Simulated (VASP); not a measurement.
The system is PbF2.

```
Pb F
1.0
     0.00000    2.94581    2.94581
     2.94581    0.00000    2.94581
     2.94581    2.94581    0.00000
Pb F
1 2
Direct
  0.00000 0.00000 0.00000
  0.25000 0.25000 0.25000
  0.75000 0.75000 0.75000
```

Base run:

* Program: VASP 6.6.1
* Functional: PBE
* Potentials or basis: VASP PAW PBE potentials, release 64 (Pb_d, F)
* Cutoff: 600 eV
* k mesh: 8 × 8 × 8
* Occupations: fermi-dirac, width 0.02 eV
* Spin: no spin polarisation

Its results: band gap on the k mesh 4.41 eV (least direct gap 4.56 eV); pressure 3.9 GPa.

Q: The run is repeated on the same cell with these changes: functional from PBE to r2SCAN; cutoff from 600 eV to 660 eV; occupations from fermi-dirac, width 0.02 eV to gaussian, width 0.01 eV. What comes out?

A: Band gap on the k mesh 4.93 eV (least direct gap 5.07 eV); pressure 1.1 GPa.

Caveats: spin-orbit coupling is left out, which moves the levels of the heavy elements; the cell stands under pressure (at least some runs); the PAW data sets were made with another functional, which shifts forces and pressure a little (at least some runs).

A k mesh can miss the band edges.

Wall time of the runs with 3 atoms in the input: PBE single point, 18 s; r2SCAN single point, 70 s. They ran on one MPI rank of Intel Xeon 6975P-C (Granite Rapids). Launch command: `mpirun -np 1 vasp_std > vasp.out`. The times give a sense of scale, and aren't a controlled comparison. The hosts were shared, so the times are rough.
